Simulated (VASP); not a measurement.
# Ge (Fd-3m) in VASP: settings compared, part 2 of 3

VASP 6.6.1. Earlier steps stand in the parts before.

**3. Single point, r2SCAN**

Contents of POSCAR:

```
Ge
1.0
    0.0000000000      2.8360149687      2.8360149687
    2.8360149687      0.0000000000      2.8360149687
    2.8360149687      2.8360149687      0.0000000000
Ge
2
Direct
    0.5000000000      0.5000000000      0.5000000000
    0.7500000000      0.7500000000      0.7500000000
```

Contents of INCAR.step1:

```
PREC = Accurate
ENCUT = 550
ISMEAR = 0
SIGMA = 0.6
LREAL = False
LASPH = True
NELM = 120
NBANDS = 21
GGA = PE
ALGO = Normal
EDIFF = 1E-5
LWAVE = True
LCHARG = False
GGA_COMPAT = False
```

Contents of INCAR.step2:

```
PREC = Accurate
ENCUT = 550
EDIFF = 1E-6
ISMEAR = 0
SIGMA = 0.6
LREAL = False
LASPH = True
NELM = 120
ALGO = Normal
ISIF = 2
LWAVE = False
LCHARG = False
METAGGA = R2SCAN
LMIXTAU = True
NBANDS = 21
ISTART = 1
GGA_COMPAT = False
```

Contents of KPOINTS:

```
Automatic mesh
0
Gamma
  10 10 10
```

Potentials or basis: VASP PAW PBE potentials, release 64 (Ge_d).

Started as:

```bash
cat potpaw_PBE.64/Ge_d/POTCAR > POTCAR
cp INCAR.step1 INCAR
mpirun -np 1 vasp_std > vasp.out
cp INCAR.step2 INCAR
mpirun -np 1 vasp_std > vasp.out
```

OUTCAR:

```text
PREC = Accurate
   ENCUT = 550
   EDIFF = 1E-6
   ISMEAR = 0
   LREAL = False
   LASPH = True
   NELM = 120
   ISIF = 2
   METAGGA = R2SCAN
   ISTART = 1

 ion  position               nearest neighbor table
   1  0.500  0.500  0.500-   2 2.46   2 2.46   2 2.46   2 2.46
   2  0.750  0.750  0.750-   1 2.46   1 2.46   1 2.46   1 2.46

  LATTYP: Found a face centered cubic cell.
 ALAT       =     5.6720299374

  Lattice vectors:

 A1 = (   0.0000000000,   2.8360149687,   2.8360149687)
 A2 = (   2.8360149687,   0.0000000000,   2.8360149687)
 A3 = (   2.8360149687,   2.8360149687,   0.0000000000)

Analysis of symmetry for initial positions (statically):
=====================================================================
 Subroutine PRICEL returns:
 Original cell was already a primitive cell.

 Routine SETGRP: Setting up the symmetry group for a
 face centered cubic supercell.

 Subroutine GETGRP returns: Found 48 space group operations
 (whereof 24 operations were pure point group operations)
 out of a pool of 48 trial point group operations.

The static configuration has the point symmetry T_d .
 The point group associated with its full space group is O_h .

Analysis of symmetry for dynamics (positions and initial velocities):
=====================================================================
 Subroutine PRICEL returns:
 Original cell was already a primitive cell.

 Routine SETGRP: Setting up the symmetry group for a
 face centered cubic supercell.

 Subroutine GETGRP returns: Found 48 space group operations
 (whereof 24 operations were pure point group operations)
 out of a pool of 48 trial point group operations.

The dynamic configuration has the point symmetry T_d .
 The point group associated with its full space group is O_h .

 Subroutine INISYM returns: Found 48 space group operations
 (whereof 24 operations are pure point group operations),
 and found     1 'primitive' translations

----------------------------------------------------------------------------------------

                                     Primitive cell

  volume of cell :      45.6200

  direct lattice vectors                    reciprocal lattice vectors
     0.000000000  2.836014969  2.836014969    -0.176303724  0.176303724  0.176303724
     2.836014969  0.000000000  2.836014969     0.176303724 -0.176303724  0.176303724
     2.836014969  2.836014969  0.000000000     0.176303724  0.176303724 -0.176303724

  length of vectors
     4.010730832  4.010730832  4.010730832     0.305367007  0.305367007  0.305367007

  position of ions in fractional coordinates (direct lattice)
     0.500000000  0.500000000  0.500000000
     0.750000000  0.750000000  0.750000000

  ion indices of the primitive-cell ions
   primitive index   ion index
                 1           1
                 2           2

----------------------------------------------------------------------------------------

 KPOINTS: Automatic mesh

Automatic generation of k-mesh.
 Grid dimensions read from file:
 generate k-points for:   10   10   10

 Generating k-lattice:

  Cartesian coordinates                     Fractional coordinates (reciprocal lattice)
    -0.017630372  0.017630372  0.017630372     0.100000000  0.000000000  0.000000000
     0.017630372 -0.017630372  0.017630372     0.000000000  0.100000000  0.000000000
     0.017630372  0.017630372 -0.017630372     0.000000000  0.000000000  0.100000000

  Length of vectors
     0.030536701  0.030536701  0.030536701

  Shift w.r.t. Gamma in fractional coordinates (k-lattice)
     0.000000000  0.000000000  0.000000000

 Subroutine IBZKPT returns following result:
 ===========================================

 Found     47 irreducible k-points:

 Following reciprocal coordinates:
            Coordinates               Weight
  0.000000  0.000000  0.000000      1.000000
  0.100000  0.000000  0.000000      8.000000
  0.200000  0.000000  0.000000      8.000000
  0.300000  0.000000  0.000000      8.000000
  0.400000  0.000000  0.000000      8.000000
  0.500000  0.000000  0.000000      4.000000
[... 16 lines left out ...]
  0.300000  0.300000  0.000000      6.000000
  0.400000  0.300000  0.000000     24.000000
 [... further k-points ...]
   k-points           NKPTS =     47   k-points in BZ     NKDIM =     47   number of bands    NBANDS=     21
   number of dos      NEDOS =    301   number of ions     NIONS =      2
   total plane-waves  NPLWV =  32768
   dimension x,y,z NGX =    32 NGY =   32 NGZ =   32
   dimension x,y,z NGXF=    64 NGYF=   64 NGZF=   64
   ions per type =               2
   NGX,Y,Z   is equivalent  to a cutoff of  13.26, 13.26, 13.26 a.u.
   NGXF,Y,Z  is equivalent  to a cutoff of  26.53, 26.53, 26.53 a.u.
 SYSTEM =  unknown system
   PREC   = accura    normal or accurate (medium, high low for compatibility)
   ISTART =      1    job   : 0-new  1-cont  2-samecut
   ICHARG =      0    charge: 1-file 2-atom 10-const
   ISPIN  =      1    spin polarized calculation?
   LNONCOLLINEAR =      F non collinear calculations
   LSORBIT =      F    spin-orbit coupling
   LASPH  =      T    aspherical Exc in radial PAW
   ENCUT  =  550.0 eV  40.42 Ry    6.36 a.u.   7.67  7.67  7.67*2*pi/ulx,y,z
   NELM   =    120;   NELMIN=  2; NELMDL=  0     # of ELM steps
   EDIFF  = 0.1E-05   stopping-criterion for ELM
   LREAL  =      F    real-space projection
   EDIFFG = 0.1E-04   stopping-criterion for IOM
   NSW    =      0    number of steps for IOM
   IBRION =     -1    ionic relax: 0-MD 1-quasi-New 2-CG
   NFREE  =      0    steps in history (QN), initial steepest desc. (CG)
   ISIF   =      2    stress and relaxation
   ISYM   =      2    0-nonsym 1-usesym 2-fastsym
   POTIM  = 0.5000    time-step for ionic-motion
   TEBEG  =    0.0;   TEEND  =   0.0 temperature during run
   PSTRESS=    0.0 pullay stress
   NELECT =      28.0000    total number of electrons
   NUPDOWN=      -1.0000    fix difference up-down
   EMIN   =  10.00;   EMAX   =-10.00  energy-range for DOS
   EFERMI =   0.00;   METHOD = LEGACY
   ISMEAR =     0;   SIGMA  =   0.60  broadening in eV -4-tet -1-fermi 0-gaus
   EFERMI_NEDOS =   21; number of points for ismear=-14 and -15
   IALGO  =     38    algorithm
   IMIX   =      4    mixing-type and parameters
     AMIX     =   0.40;   BMIX     =  1.00
     AMIX_MAG =   1.60;   BMIX_MAG =  1.00
  volume/ion in A,a.u.               =      22.81       153.93
  Fermi-wavevector in a.u.,A,eV,Ry     =   1.391262  2.629104 26.335580  1.935611
  Thomas-Fermi vector in A             =   2.515118
   LORBIT       =      0    0 simple, 1 ext, 2 COOP (PROOUT), +10 PAW based schemes
   METAGGA = R2SCAN    functional components
   LHFCALC =     F    Hartree Fock is set to
   AEXX    =    0.0000 exact exchange contribution
   IVDW    =     0    specifies the selected vdW correction
   LEPSILON=     F    determine dielectric tensor
   LRPA    =     F    only Hartree local field effects (RPA)
 non-spin polarized calculation
 Gauss-broadening in eV      SIGMA  =   0.60
  energy-cutoff  :      550.00
  volume of cell :       45.62
 maximum number of plane-waves:      1363
   NGX = 15   NGY = 15   NGZ = 15

 number of electron      28.0000019 magnetization

 Free energy of the ion-electron system (eV)
  ---------------------------------------------------
  ext. energy  EPLUGINS =         0.00000000
  ---------------------------------------------------
  free energy    TOTEN  =       -27.74869095 eV

  energy without entropy =      -27.73058092  energy(sigma->0) =      -27.73963593

 E-fermi :   4.9195     XC(G=0): -10.7819

 val. band max:        4.7239980706   @ k =   0.0000   0.0000   0.0000
 cond. band min:       5.0548443436   @ k =   0.0000   0.0000   0.0000
 fundamental gap:      0.3308462730
 Fermi energy:         4.9195238996

 k-point     1 :       0.0000    0.0000    0.0000
  band No.  band energies     occupation
      1     -20.7590      2.00000
      2     -20.7590      2.00000
      3     -20.7590      2.00000
      4     -20.7201      2.00000
      5     -20.7201      2.00000
      6     -20.5068      2.00000
[... 13 lines left out ...]
     20      14.6431      0.00000
     21      14.6431      0.00000
[... 529 lines left out ...]
 k-point    24 :       0.4000    0.3000    0.0000
  band No.  band energies     occupation
      1     -20.7933      2.00000
      2     -20.7874      2.00000
      3     -20.7426      2.00000
      4     -20.6544      2.00000
      5     -20.6362      2.00000
      6     -20.6102      2.00000
[... 13 lines left out ...]
     20      17.0307      0.00000
     21      17.0460      0.00000

 [... further k-points ...]

------------------------ aborting loop because EDIFF is reached ----------------------------------------

  FORCE on cell =-STRESS in cart. coord.  units (eV):
  Direction    XX          YY          ZZ          XY          YZ          ZX
  --------------------------------------------------------------------------------------
  -------------------------------------------------------------------------------------
  Total        0.1024209      0.1024209      0.1024209     -0.0000000      0.0000000     -0.0000000
  in kB        3.5970271      3.5970271      3.5970271     -0.0000000      0.0000000     -0.0000000
  external PRESSURE =       3.5970271 kB  Pullay stress =       0.0000000 kB

 VOLUME and BASIS-vectors are now :
 -----------------------------------------------------------------------------
  energy-cutoff  :      550.00
  volume of cell :       45.62
      direct lattice vectors                 reciprocal lattice vectors
     0.000000000  2.836014969  2.836014969    -0.176303724  0.176303724  0.176303724
     2.836014969  0.000000000  2.836014969     0.176303724 -0.176303724  0.176303724
     2.836014969  2.836014969  0.000000000     0.176303724  0.176303724 -0.176303724

 POSITION                                       TOTAL-FORCE (eV/Angst)
 -----------------------------------------------------------------------------------
      2.83601      2.83601      2.83601         0.000000      0.000000      0.000000
      4.25402      4.25402      4.25402        -0.000000     -0.000000     -0.000000
 -----------------------------------------------------------------------------------
    total drift:                               -0.000000     -0.000000      0.000000

  FREE ENERGIE OF THE ION-ELECTRON SYSTEM (eV)
  ---------------------------------------------------
  free  energy   TOTEN  =       -27.7486909453 eV

  energy  without entropy=      -27.7305809153  energy(sigma->0) =      -27.73963593
```

OUTCAR.step1:

```text
PREC = Accurate
   ENCUT = 550
   ISMEAR = 0
   LREAL = False
   LASPH = True
[... 799 lines left out ...]
      2.83601      2.83601      2.83601         0.000000      0.000000      0.000000
      4.25402      4.25402      4.25402        -0.000000     -0.000000     -0.000000
 -----------------------------------------------------------------------------------
    total drift:                               -0.000000     -0.000000      0.000000

  FREE ENERGIE OF THE ION-ELECTRON SYSTEM (eV)
  ---------------------------------------------------
  free  energy   TOTEN  =        -9.0237222404 eV

  energy  without entropy=       -8.9967995211  energy(sigma->0) =       -9.01026088
```

Wall time 78 s (1 thread of Intel Xeon (Emerald Rapids), shared host); peak memory 0.2 GiB.

What came out:

```yaml
Free_energy: -27.7487 eV
Pressure: 0.4 GPa
Band_gap_on_the_k_mesh: 0.33 eV
```

Caveat: so wide a smearing shifts energies and pressures; the PAW data sets were made with another functional, which shifts forces and pressure a little. A k mesh can miss the band edges.

(Continued in part 3 of 3.)
